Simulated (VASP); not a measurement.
Input of a VASP 6.6.1 run:

INCAR

```
SYSTEM = SiO2
  ALGO = Normal
  EDIFF = 1E-6
  ENCUT = 520
  GGA = PE
  ISIF = 2
  ISMEAR = 0
  LASPH = .True.
  LCHARG = .True.
  LELF = .True.
  LREAL = Auto
  LVHAR = .True.
  LWAVE = .False.
  NBANDS = 91
  NELM = 80
  PREC = Accurate
  SIGMA = 0.01
```

KPOINTS

```
Automatic mesh
0
Gamma
  2 2 2
  0.5 0.5 0.5
```

Contents of POSCAR:

```
SiO2
1.0
    5.0184321724      0.0000000000     -5.5095000252
   -2.5092160862     -4.3460897484     -5.5095000252
   -2.5092160862      4.3460897484     -5.5095000252
Si O
9 18
Direct
    0.0634152480      0.0634152480      0.5398361707
    0.7300819146      0.7300819146      0.2065028374
    0.3967485813      0.3967485813      0.8731695041
    0.5078596924      0.9842806152      0.5078596924
    0.1745263591      0.6509472818      0.1745263591
    0.8411930258      0.3176139485      0.8411930258
    0.4287250596      0.9523041369      0.9523041369
    0.0953917263      0.6189708035      0.6189708035
    0.7620583929      0.2856374702      0.2856374702
    0.3445972173      0.1862269138      0.9301919123
    0.0112638840      0.8528935805      0.5968585790
    0.6779305506      0.5195602471      0.2635252456
    0.4857474679      0.9001527728      0.7417824693
    0.1524141345      0.5668194395      0.4084491360
    0.8190808012      0.2334861062      0.0751158027
    0.6306713582      0.3746363568      0.7890416617
    0.2973380249      0.0413030234      0.4557083284
    0.9640046916      0.7079696901      0.1223749951
    0.5928087439      0.1784034389      0.4344384404
    0.2594754106      0.8450701056      0.1011051071
    0.9261420772      0.5117367723      0.7677717738
    0.9899939960      0.1483642995      0.7339589945
    0.6566606626      0.8150309661      0.4006256612
    0.3233273293      0.4816976328      0.0672923278
    0.9561812167      0.2122162182      0.3705865217
    0.6228478834      0.8788828849      0.0372531884
    0.2895145500      0.5455495515      0.7039198550
```

Potentials or basis: VASP PAW PBE potentials, release 64 (Si, O).

Command:

```bash
$ cat potpaw_PBE.64/Si/POTCAR potpaw_PBE.64/O/POTCAR > POTCAR
$ mpirun -np 1 vasp_std > vasp.out
```

Problem. Estimate the largest force.

Solution. 0.016 eV/Å.

Problem. What does it give for the pressure?

Solution. 0.1 GPa.

Problem. What does it give for the band gap on the k mesh?

Solution. 6.28 eV.

Forces in eV/Å, atoms in the order of the input:
```
Si   0.008 -0.014  0.000
Si   0.008 -0.014  0.000
Si   0.008 -0.014  0.000
Si   0.008  0.014  0.000
Si   0.008  0.014  0.000
Si   0.008  0.014  0.000
Si  -0.016  0.000  0.000
Si  -0.016  0.000  0.000
Si  -0.016  0.000  0.000
O    0.009 -0.002 -0.003
O    0.009 -0.002 -0.003
O    0.009 -0.002 -0.003
O   -0.006 -0.007 -0.003
O   -0.006 -0.007 -0.003
O   -0.006 -0.007 -0.003
O   -0.003  0.009 -0.003
O   -0.003  0.009 -0.003
O   -0.003  0.009 -0.003
O    0.009  0.002  0.003
O    0.009  0.002  0.003
O    0.009  0.002  0.003
O   -0.003 -0.009  0.003
O   -0.003 -0.009  0.003
O   -0.003 -0.009  0.003
O   -0.007  0.007  0.003
O   -0.007  0.007  0.003
O   -0.007  0.007  0.003
```

Caveat: a shifted mesh leaves out Γ, where band edges can lie. A k mesh can miss the band edges.

Cost: the PBE single point behind this (27 atoms in its input) needed 83 s of wall time on one MPI rank of Intel Xeon 6975P-C (Granite Rapids). The host was shared with other jobs, which can slow a run.
